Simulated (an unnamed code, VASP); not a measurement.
## IrO2 in VASP and in the unnamed code

```
Ir O
1.0
     4.52890    0.00000    0.00000
     0.00000    4.52890    0.00000
     0.00000    0.00000    3.17995
Ir O
2 4
Cartesian
  0.0000 0.0000 0.0000
  2.2645 2.2645 1.5900
  1.3968 1.3968 0.0000
  0.8676 3.6613 1.5900
  3.1321 3.1321 0.0000
  3.6613 0.8676 1.5900
```

Alike in both runs: functional PBE; k mesh 8 × 8 × 12; occupations gaussian, width 0.1 eV; no spin polarisation.

The unnamed code relaxed the structure, and its values are those at the end. VASP's run is a single point on that final structure, the one shown.

|  | VASP | unnamed code |
| --- | --- | --- |
| version | VASP 6.6.1 | unnamed code |
| potentials or method | VASP PAW PBE potentials, release 64 (Ir_sv_GW, O) | scalar-relativistic, plane waves, PAW |
| plane-wave cutoff (eV) | 700 | 420 |
| valence electrons in the cell | 58 | 58 |

VASP gave:

* gap on the k mesh at the Fermi level (eV): none
* pressure (GPa): -0.4
* rms of the force components (eV/Å): 0.004

Which values does the unnamed code return?

gap on the k mesh at the Fermi level (eV): none; pressure (GPa): 0.0; rms of the force components (eV/Å): 0.000.

A gap of «none» marks a metal or a gap that the smearing closes.

Spin-orbit coupling is off throughout.

Run times:

- unnamed code: 27 s of wall time on 4 threads of an Intel Xeon Platinum 8259CL (Skylake/Cascade Lake), started by `dft run input.yaml --threads 4 --pin off --max-ram 10240MiB --backend cpu --events-out ev --progress --plain --runs-dir out`.

Each run was timed once on a host shared with other jobs, which can slow it. The unnamed code's time covers its whole relaxation, of 8 steps. The unnamed code was a development build. These times show the scale of the cost.
